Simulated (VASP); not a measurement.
# Si16HC16 (a cell with a defect) in VASP: further runs, part 2 of 2

VASP 6.6.1. Earlier steps stand in the parts before.

## (3) Relaxation of the atoms, PBE (with an interstitial atom)

The input, INCAR:

```
ALGO = Normal
EDIFF = 1E-6
EDIFFG = -0.025
ENCUT = 520
GGA = PE
IBRION = 2
ISIF = 2
ISMEAR = 0
KPAR = 2
LASPH = T
LCHARG = F
LREAL = Auto
LWAVE = F
NELECT = 130.0
NELM = 60
NSW = 65
PREC = Accurate
SIGMA = 0.01
```

The input, KPOINTS:

```
k-points
0
Gamma
  2 2 2
```

The input, POSCAR:

```
Si16HC16
1.0
    6.1882403622     -0.0000000001      0.0000000000
   -3.0941201812     -5.3591733584      0.0000000000
    0.0000000000      0.0000000000    -10.1293391982
Si C H
16 16 1
Direct
    0.1662153981      0.3348020392      0.0628680507
    0.6695123063      0.3439258959      0.0638123705
    0.1572154642      0.8295807986      0.0619800410
    0.6691114786      0.8332686056      0.0635337384
    0.8326042689      0.1679565749      0.5635164697
    0.3330320094      0.1678926704      0.5635119583
    0.8328292976      0.6680889279      0.5634929700
    0.3329663039      0.6683010144      0.5635127286
   -0.0002860740      0.5012529200      0.3139848031
    0.4988954289      0.5011350977      0.3139591538
   -0.0047071101      0.9976227770      0.3126440105
    0.4996040685      1.0014177914      0.3141733376
   -0.0000953984      0.5010922470      0.8124334221
    0.4988140611      0.5010174742      0.8124684654
   -0.0000211064      1.0021857747      0.8124776944
    0.4995856513      1.0013945021      0.8140965834
    0.1661426887      0.3349361182      0.2513714832
    0.6662385275      0.3364793851      0.2519578755
    0.1675479943      0.8416193928      0.2518810014
    0.6665735649      0.8401670542      0.2552116798
    0.8322694287      0.1677994594      0.7513236497
    0.3332466226      0.1677224991      0.7512867518
    0.8328715710      0.6681467138      0.7515764673
    0.3331793750      0.6687078754      0.7513306287
   -0.0002995139      0.0017328871      0.5013190518
    0.4995382534      0.0013742022      0.5011046410
   -0.0003640733      0.5013250933      0.5012899921
    0.4992229544      0.5012548585      0.5013110798
   -0.0006915497      0.0022379107      1.0002669195
    0.4996060152      0.0013371141      1.0016691712
    0.0014989342      0.4994833271      0.9989602766
    0.4956560331      0.4993698026      0.9990724030
    0.8338696133      0.6666635118      0.1273073679
```

Potentials or basis: VASP PAW PBE potentials, release 64 (Si, C, H).

Launch:

```sh
> cat potpaw_PBE.64/Si/POTCAR potpaw_PBE.64/C/POTCAR potpaw_PBE.64/H/POTCAR > POTCAR
> mpirun -np 4 vasp_std > vasp.out
```

OUTCAR:

```text
EDIFF = 1E-6
   EDIFFG = -0.025
   ENCUT = 520
   GGA = PE
   IBRION = 2
   ISIF = 2
   ISMEAR = 0
   LASPH = T
   LREAL = Auto
   NELECT = 130.0
   NELM = 60
   NSW = 65
   PREC = Accurate

 ion  position               nearest neighbor table
   1  0.166  0.335  0.063-  32 1.88  31 1.88  29 1.89  17 1.91   2 3.09   4 3.09   3 3.09   4 3.10
                             3 3.10  15 3.10  14 3.10  13 3.10   2 3.10  10 3.11   9 3.11  11 3.11
   2  0.670  0.344  0.064-  33 1.85  32 1.88  31 1.90  18 1.91  30 1.94   3 3.01   4 3.03  10 3.08
                             1 3.09   9 3.09  14 3.09  13 3.10   1 3.10  16 3.13  12 3.13
   3  0.157  0.830  0.062-  33 1.85  29 1.88  31 1.88  19 1.92  30 1.93   2 3.01   4 3.03  13 3.08
                            15 3.08   1 3.09  11 3.09   1 3.10   9 3.10  16 3.11  12 3.15
   4  0.669  0.833  0.064-  29 1.88  33 1.89  32 1.91  30 1.91  20 1.94   2 3.03   3 3.03  11 3.07
                             1 3.09   1 3.10  10 3.10  15 3.10  14 3.10  16 3.11  12 3.12
[... 621 lines left out ...]

 val. band max:        8.8048053276   @ k =   0.0000   0.5000   0.0000
 cond. band min:      10.1253081166   @ k =   0.0000   0.0000   0.0000
 fundamental gap:      1.3205027890
 Fermi energy:         8.9077122102

 k-point     1 :       0.0000    0.0000    0.0000
  band No.  band energies     occupation
      1      -7.4137      2.00000
      2      -6.2400      2.00000
      3      -6.1806      2.00000
      4      -4.0452      2.00000
      5      -4.0440      2.00000
      6      -3.9757      2.00000
[... 629 lines left out ...]
     76      13.5267      0.00000
     77      13.6126      0.00000
 [bands above 77 left out]

------------------------ aborting loop because EDIFF is reached ----------------------------------------

  FORCE on cell =-STRESS in cart. coord.  units (eV):
  Direction    XX          YY          ZZ          XY          YZ          ZX
  --------------------------------------------------------------------------------------
  -------------------------------------------------------------------------------------
  Total       15.1800019     15.0731870     14.6506797      0.0600116     -0.0230811     -0.0191218
  in kB       72.3996248     71.8901807     69.8750711      0.2862196     -0.1100830     -0.0911996
  external PRESSURE =      71.3882922 kB  Pullay stress =       0.0000000 kB
[... 48 lines left out ...]
  FREE ENERGIE OF THE ION-ELECTRON SYSTEM (eV)
  ---------------------------------------------------
  free  energy   TOTEN  =      -231.8762501572 eV

  energy  without entropy=     -231.8762501572  energy(sigma->0) =     -231.87625016

 reached required accuracy - stopping structural energy minimisation
```

CONTCAR:

```text
Si16HC16
   1.00000000000000
     6.1882403622000002   -0.0000000001000000    0.0000000000000000
    -3.0941201812000001   -5.3591733583999996    0.0000000000000000
     0.0000000000000000    0.0000000000000000  -10.1293391982000003
  Si              C               H
    16    16     1
Direct
     0.1658064886441069    0.3349458186581201    0.0591458708706500
     0.6737265794065631    0.3506772565711438    0.0653387703150939
     0.1506381578403050    0.8274545752626855    0.0652651710600637
     0.6731010051890457    0.8277346643558467    0.0651248493182858
     0.8319090116437772    0.1677447117807085    0.5638503230243755
     0.3331701890553311    0.1677007125138294    0.5639218218022193
[... 25 lines left out ...]
     0.4917223532952049    0.4980086112637345    0.9965843501181390
     0.8325933911087717    0.6680571501652670    0.1249867763964848

  0.00000000E+00  0.00000000E+00  0.00000000E+00
  0.00000000E+00  0.00000000E+00  0.00000000E+00
  0.00000000E+00  0.00000000E+00  0.00000000E+00
  0.00000000E+00  0.00000000E+00  0.00000000E+00
  0.00000000E+00  0.00000000E+00  0.00000000E+00
  0.00000000E+00  0.00000000E+00  0.00000000E+00
[... 25 lines left out ...]
  0.00000000E+00  0.00000000E+00  0.00000000E+00
  0.00000000E+00  0.00000000E+00  0.00000000E+00
```

Wall time 11 min (4 MPI ranks of Intel Xeon Platinum 8488C (Sapphire Rapids), shared host); peak memory 0.36 GiB.

Results:

* Free energy: -231.8763 eV
* Energy gained by relaxing: 7.7 meV/atom
* Ionic steps: 10
* Largest force after relaxing: 0.025 eV/Å

Forces on the atoms (eV/Å):
```
Si   0.004 -0.008  0.002
Si  -0.003  0.003  0.020
Si  -0.002  0.006  0.019
Si   0.019  0.008  0.006
Si  -0.005  0.003 -0.022
Si   0.004 -0.001 -0.012
Si   0.000 -0.005  0.011
Si  -0.003 -0.006 -0.024
Si   0.008  0.010 -0.003
Si  -0.001  0.009 -0.001
Si   0.002  0.005 -0.001
Si  -0.001  0.000  0.007
Si  -0.005 -0.004 -0.008
Si  -0.001 -0.004  0.000
Si  -0.002 -0.001  0.001
Si  -0.002 -0.001  0.002
C    0.004  0.000  0.010
C    0.005 -0.009 -0.012
C   -0.006  0.010 -0.012
C    0.010  0.008 -0.014
C    0.010 -0.007 -0.007
C   -0.011 -0.010  0.001
C   -0.008 -0.006  0.009
C    0.000  0.012  0.001
C    0.001 -0.006 -0.002
C    0.006  0.003  0.004
C   -0.001  0.005  0.009
C   -0.006  0.005  0.008
C   -0.004 -0.005 -0.004
C   -0.004  0.000  0.008
C    0.000  0.000 -0.006
C   -0.004 -0.005 -0.002
H   -0.005 -0.009  0.008
```

The path:
| step | energy change (eV) | largest force (eV/Å) | pressure (GPa) |
| --- | --- | --- | --- |
| 1 | 0.0000 | 1.3908 | 7.12 |
| 2 | -0.1039 | 1.2382 | 7.35 |
| 3 | -0.2160 | 0.4475 | 7.14 |
| 4 | -0.2397 | 0.3340 | 7.16 |
| 5 | -0.2405 | 0.3115 | 7.16 |
| 6 | -0.2504 | 0.1112 | 7.15 |
| 7 | -0.2506 | 0.1211 | 7.15 |
| 8 | -0.2532 | 0.0579 | 7.14 |
| 9 | -0.2532 | 0.0725 | 7.14 |
| 10 | -0.2540 | 0.0246 | 7.14 |

Final structure:
```xyz
33
Lattice="6.1882 0.0000 0.0000 -3.0941 -5.3592 0.0000 0.0000 0.0000 -10.1293" Properties=species:S:1:pos:R:3 pbc="T T T"
Si   -0.0103   -1.7950   -0.5991
Si    3.0841   -1.8793   -0.6618
Si   -1.6281   -4.4345   -0.6611
Si    1.6042   -4.4360   -0.6597
Si    4.6290   -0.8990   -5.7114
Si    1.5429   -0.8987   -5.7122
Si    3.0863   -3.5805   -5.7071
Si   -0.0077   -3.5861   -5.7117
Si    4.6295   -2.6907   -3.1668
Si    1.5384   -2.6904   -3.1667
Si    6.1780   -0.0086   -3.1664
Si    3.0842   -0.0097   -3.1846
Si   -1.5449   -2.6816   -8.2342
Si    1.5289   -2.6819   -8.2347
Si   -0.0085   -0.0189   -8.2346
Si    3.0855   -0.0085   -8.2979
C    -0.0103   -1.7962   -2.5308
C     3.0840   -1.7811   -2.5769
C    -1.5443   -4.4838   -2.5764
C     1.5237   -4.4834   -2.5759
C     4.6262   -0.8969   -7.6026
C     1.5454   -0.8970   -7.6035
C     3.0867   -3.5799   -7.6085
C    -0.0079   -3.5892   -7.6031
C     6.1800   -0.0113   -5.0742
C     3.0858   -0.0085   -5.0825
C     4.6366   -2.6862   -5.0749
C     1.5362   -2.6861   -5.0748
C    -0.0106   -0.0485  -10.0946
C     3.0834   -0.0103   -0.0534
C    -1.5220   -2.6687  -10.0942
C     1.5020   -2.6689  -10.0947
H     3.0852   -3.5802   -1.2660
```

Levels at points of the mesh, in eV from the Fermi level:
| k point | band 62 | band 63 | band 64 | band 65 | band 66 | band 67 | band 68 | band 69 |
| --- | --- | --- | --- | --- | --- | --- | --- | --- |
| (0.00, 0.00, 0.00) | -1.29 | -0.91 | -0.72 | -0.71 | 1.22 | 1.22 | 1.28 | 1.60 |
| (0.50, 0.00, 0.00) | -1.66 | -1.45 | -1.18 | -0.10 | 2.72 | 2.77 | 2.83 | 2.98 |
| (0.00, 0.50, 0.00) | -1.66 | -1.45 | -1.18 | -0.10 | 2.72 | 2.77 | 2.83 | 2.98 |
| (0.50, 0.50, 0.00) | -1.66 | -1.45 | -1.17 | -0.10 | 2.72 | 2.77 | 2.83 | 2.98 |
| (0.00, 0.00, 0.50) | -1.17 | -0.90 | -0.80 | -0.79 | 1.56 | 1.56 | 1.60 | 1.97 |
| (0.50, 0.00, 0.50) | -1.89 | -1.76 | -1.35 | -0.17 | 2.83 | 2.88 | 2.90 | 2.93 |
| (0.00, 0.50, 0.50) | -1.89 | -1.76 | -1.35 | -0.17 | 2.83 | 2.88 | 2.90 | 2.93 |
| (0.50, 0.50, 0.50) | -1.89 | -1.76 | -1.35 | -0.17 | 2.83 | 2.88 | 2.90 | 2.92 |

Caveat: the k points lie up to 0.59 Å⁻¹ apart; the cell carries a net charge on a neutralising background, which shifts energy and pressure; the cell differs from its parent crystal (with an interstitial atom); the cell is charged against a uniform background, so pressure and absolute levels hang on convention.

## (4) Single point, PBE, collinear spin

The input, INCAR:

```
SYSTEM = Si16HC16
ALGO     = Normal         ! electronic algorithm
EDIFF    = 1E-6           ! SCF threshold, eV
ENCUT    = 520            ! plane-wave cutoff, eV
GGA      = PE             ! functional
ISIF     = 2              ! what is computed and relaxed
ISMEAR   = 0              ! smearing method
ISPIN    = 2              ! spin polarisation
LASPH    = .TRUE.         ! aspherical terms in the spheres
LCHARG   = .FALSE.        ! write CHGCAR
LORBIT   = 11             ! projections on sites
LREAL    = Auto         
LWAVE    = .FALSE.        ! write WAVECAR
MAGMOM   = 0 0 0 0 0 0 0 0 0 0 0 0 0 0 0 0 0 0 0 0 0 0 0 0 0 0 0 0 0 0 0 0 0.21 ! initial moments
NBANDS   = 90             ! bands
NELM     = 150            ! most SCF steps
PREC     = Accurate       ! precision mode
SIGMA    = 0.02           ! smearing width, eV
```

The input, KPOINTS:

```
k-points
0
G
  2 2 2
  0 0 0
```

The input, POSCAR:

```
Si16HC16
1.0
    3.0941201802     -5.3591733569      0.0000000000
   -6.1882403605      0.0000000001      0.0000000000
    0.0000000000      0.0000000000    -10.1293392031
Si C H
16 16 1
Direct
    0.3333961940      0.1666276408      0.0615288902
    0.8319941721      0.1637667412      0.0621032614
    0.3363800497      0.6681213171      0.0621125413
    0.8320070472      0.6680745339      0.0620940801
    0.1665932301      0.3334313722      0.5621680631
    0.6670233937      0.3334420486      0.5621572035
    0.1665868858      0.8330093120      0.5621706299
    0.6666666223      0.8332641186      0.5621110998
    0.4997858479      0.4993874345      0.3126128898
    1.0001299908      0.5000053662      0.3128067820
    0.4997823026      1.0002687594      0.3126158515
    1.0005882704      1.0002273666      0.3126589935
    0.4997250176      0.4992314586      0.8111069079
    1.0001137569      0.4999785040      0.8127901371
    0.4997194197      1.0003423559      0.8111068092
    1.0007463172      1.0002945934      0.8110826220
    0.3333415214      0.1666114546      0.2499994273
    0.8337011517      0.1672558753      0.2512572586
    0.3328502143      0.6663662568      0.2512539021
    0.8337028311      0.6663265345      0.2512402783
    0.1663877879      0.3336167783      0.7499557323
    0.6674376367      0.3336443222      0.7499427996
    0.1663797643      0.8326058275      0.7499567196
    0.6666666223      0.8332612098      0.7501910882
    0.0003076967      0.0000788674      0.4999928325
    0.4998983652      0.0001229138      0.4999664735
    0.0000457160      0.4999475248      0.4997606358
    0.4999073218      0.4996445116      0.4999592667
    0.0040627534      0.0019528407      0.9976244054
    0.4981301821      0.0019870994      0.9976821585
    0.0001481572      0.4999945438      1.0003596283
    0.4981376459      0.4960044478      0.9976818623
    0.6672454429      0.8335620935      0.1243009020
```

Potentials or basis: VASP PAW PBE potentials, release 64 (Si, C, H).

Launch:

```sh
> cat potpaw_PBE.64/Si/POTCAR potpaw_PBE.64/C/POTCAR potpaw_PBE.64/H/POTCAR > POTCAR
> mpirun -np 1 vasp_std > vasp.out
```

OUTCAR:

```text
SYSTEM = Si16HC16
   EDIFF = 1E-6
   ENCUT = 520
   GGA = PE
   ISIF = 2
   ISMEAR = 0
   ISPIN = 2
   LASPH = .TRUE.
   LORBIT = 11
   LREAL = Auto
   NELM = 150
   PREC = Accurate

 ion  position               nearest neighbor table
   1  0.333  0.167  0.062-  29 1.88  30 1.88  32 1.88  17 1.91   4 3.09   2 3.09   3 3.09   3 3.09
                             2 3.09   4 3.09  13 3.10  15 3.10  16 3.10  11 3.11   9 3.11  12 3.11
   2  0.832  0.164  0.062-  33 1.88  30 1.90  29 1.91  31 1.91  18 1.92   3 3.07   4 3.07   1 3.09
                             1 3.09  11 3.10  12 3.10  14 3.10  15 3.10  16 3.10  10 3.11   4 3.12
   3  0.336  0.668  0.062-  33 1.88  30 1.90  32 1.90  31 1.91  19 1.92   2 3.07   4 3.07   1 3.09
                             1 3.09   9 3.10  11 3.10  14 3.10  15 3.10  13 3.10  10 3.11   4 3.12
   4  0.832  0.668  0.062-  33 1.88  32 1.90  29 1.91  31 1.91  20 1.92   3 3.07   2 3.07   1 3.09
                             1 3.09   9 3.10  12 3.10  14 3.10  13 3.10  16 3.10  10 3.11   2 3.12
   5  0.167  0.333  0.562-  27 1.89  28 1.89  25 1.89  21 1.90  16 3.09  13 3.09   6 3.09   7 3.09
                            10 3.09   8 3.09   8 3.09  12 3.09   9 3.09   7 3.10   6 3.10  14 3.10
   6  0.667  0.333  0.562-  27 1.89  26 1.89  28 1.89  22 1.90  13 3.09  15 3.09   7 3.09   5 3.09
                            10 3.09   8 3.09   8 3.09  11 3.09   9 3.09   5 3.10   7 3.10  14 3.10
   7  0.167  0.833  0.562-  27 1.89  26 1.89  25 1.89  23 1.90  16 3.09  15 3.09   6 3.09   5 3.09
                            10 3.09   8 3.09   8 3.09  12 3.09  11 3.09   5 3.10   6 3.10  14 3.10
   8  0.667  0.833  0.562-  25 1.90  28 1.90  26 1.90  24 1.91  16 3.09  15 3.09  13 3.09   7 3.09
                             5 3.09   6 3.09   6 3.09   5 3.09   7 3.09  12 3.10   9 3.10  11 3.10
   9  0.500  0.499  0.313-  17 1.89  19 1.89  20 1.89  28 1.90  11 3.09  12 3.09  10 3.09  10 3.09
[... 16 lines left out ...]
  18  0.834  0.167  0.251-  10 1.89  11 1.89  12 1.89   2 1.92
  19  0.333  0.666  0.251-  10 1.89  11 1.89   9 1.89   3 1.92
  20  0.834  0.666  0.251-  10 1.89   9 1.89  12 1.89   4 1.92
  21  0.166  0.334  0.750-  16 1.89  13 1.89  14 1.89   5 1.90
  22  0.667  0.334  0.750-  13 1.89  15 1.89  14 1.89   6 1.90
[... 8 lines left out ...]
  31  0.000  0.500  0.000-  14 1.90   4 1.91   2 1.91   3 1.91
  32  0.498  0.496  0.998-   1 1.88  13 1.89   4 1.90   3 1.90
  33  0.667  0.834  0.124-   2 1.88   4 1.88   3 1.88

  LATTYP: Found a hexagonal cell.
 ALAT       =     6.1882403605
 C/A-ratio  =     1.6368690634
[... 1515 lines left out ...]
     76      13.5507      0.00000
 [bands above 76 left out]

------------------------ aborting loop because EDIFF is reached ----------------------------------------

  FORCE on cell =-STRESS in cart. coord.  units (eV):
  Direction    XX          YY          ZZ          XY          YZ          ZX
  --------------------------------------------------------------------------------------
  -------------------------------------------------------------------------------------
  Total        3.7931624      3.7679177      0.7805637     -0.0006405     -0.0085134      0.0000580
  in kB       18.0911396     17.9707375      3.7228270     -0.0030549     -0.0406040      0.0002765
  external PRESSURE =      13.2615680 kB  Pullay stress =       0.0000000 kB

 VOLUME and BASIS-vectors are now :
 -----------------------------------------------------------------------------
  energy-cutoff  :      520.00
  volume of cell :      335.93
      direct lattice vectors                 reciprocal lattice vectors
     3.094120180 -5.359173357  0.000000000    -0.000000000 -0.186595942  0.000000000
    -6.188240361  0.000000000  0.000000000    -0.161596826 -0.093297971  0.000000000
     0.000000000  0.000000000-10.129339203     0.000000000  0.000000000 -0.098723123

 POSITION                                       TOTAL-FORCE (eV/Angst)
 -----------------------------------------------------------------------------------
      0.00044     -1.78673     -0.62325        -0.000160     -0.001403      0.006436
      1.56086     -4.45880     -0.62907        -0.005805     -0.003184      0.003295
     -3.09370     -1.80272     -0.62916         0.000668      0.006537      0.003274
     -1.55988     -4.45887     -0.62897         0.005468     -0.002283      0.002961
     -1.54789     -0.89280     -5.69439        -0.003826      0.004478      0.001830
      0.00043     -3.57469     -5.69428         0.000507     -0.003984     -0.000365
[... 25 lines left out ...]
     -1.52810     -2.66961    -10.10586        -0.015950     -0.008118     -0.005916
     -3.09374     -3.57588     -1.25909         0.000601      0.003902      0.006884
 -----------------------------------------------------------------------------------
    total drift:                               -0.014196      0.009032     -0.001736

  FREE ENERGIE OF THE ION-ELECTRON SYSTEM (eV)
  ---------------------------------------------------
  free  energy   TOTEN  =      -240.5991838838 eV

  energy  without entropy=     -240.5972579377  energy(sigma->0) =     -240.59822091

 total charge

# of ion       s       p       d       tot
------------------------------------------
    1        0.707   0.966   0.000   1.674
    2        0.697   0.953   0.000   1.650
    3        0.697   0.952   0.000   1.650
    4        0.697   0.953   0.000   1.650
    5        0.703   0.964   0.000   1.667
    6        0.703   0.964   0.000   1.667
[... 25 lines left out ...]
   32        0.838   1.695   0.000   2.533
   33        0.494   0.021   0.000   0.515
--------------------------------------------------
tot         25.085  42.596   0.000  67.681

 magnetization (x)

# of ion       s       p       d       tot
------------------------------------------
    1       -0.000   0.003   0.000   0.003
    2        0.003  -0.002   0.000   0.001
    3        0.003  -0.002   0.000   0.001
    4        0.003  -0.002   0.000   0.001
    5        0.001   0.001   0.000   0.001
    6        0.001   0.001   0.000   0.001
[... 25 lines left out ...]
   32        0.002   0.018   0.000   0.020
   33        0.126   0.001   0.000   0.127
--------------------------------------------------
tot          0.155   0.118   0.000   0.273
```

stdout:

```text
POSCAR found type information on POSCAR SiC H
 POSCAR found :  3 types and      33 ions
 scaLAPACK will be used
 LDA part: xc-table for (Slater+PW92), standard interpolation
 POSCAR, INCAR and KPOINTS ok, starting setup
 FFT: planning ... GRIDC
 FFT: planning ... GRID_SOFT
 FFT: planning ... GRID
 WAVECAR not read
 entering main loop
```

It took 20 min on 1 thread of Oxide Virtual Turin-like, shared host; peak memory 0.71 GiB.

What came out:

* Free energy: -240.5992 eV
* Pressure: 1.3 GPa
* Largest force: 0.021 eV/Å
* Net moment: 0.50 μB per cell
* Site moments: Si +0.00, +0.01, -0.00 (each value once); C +0.00, +0.01, -0.00, +0.02 (each value once); H +0.13 μB
* Valence electrons inside the program's atomic spheres: Si 1.67, 1.65, 1.66 (each value once); C 2.54, 2.53, 2.52 (each value once); H 0.52

Forces on the atoms (eV/Å):
```
Si   0.000 -0.001  0.006
Si  -0.006 -0.003  0.003
Si   0.001  0.007  0.003
Si   0.005 -0.002  0.003
Si  -0.004  0.004  0.002
Si   0.001 -0.004  0.000
Si   0.004  0.004  0.001
Si   0.000 -0.002 -0.003
Si   0.007  0.004  0.002
Si   0.001  0.002 -0.013
Si  -0.007  0.004  0.001
Si   0.000 -0.009  0.006
Si  -0.002  0.001 -0.002
Si   0.001  0.003  0.008
Si   0.002  0.001 -0.002
Si   0.000  0.002 -0.001
C    0.002 -0.002 -0.007
C    0.000  0.000  0.005
C    0.000  0.003  0.002
C    0.001  0.000  0.003
C   -0.001 -0.001 -0.005
C   -0.001 -0.001 -0.006
C   -0.001 -0.002 -0.005
C   -0.003 -0.004  0.003
C   -0.001  0.005  0.005
C    0.007 -0.003  0.003
C   -0.001 -0.004  0.000
C   -0.007 -0.003  0.003
C    0.000  0.017 -0.013
C    0.016 -0.009 -0.007
C    0.002 -0.002  0.005
C   -0.016 -0.008 -0.006
H    0.001  0.004  0.007
```

Stress tensor (GPa, compression positive):
```
1.81 0.00 0.00
0.00 1.80 0.00
0.00 0.00 0.37
```

Caveat: the k points lie up to 0.59 Å⁻¹ apart.
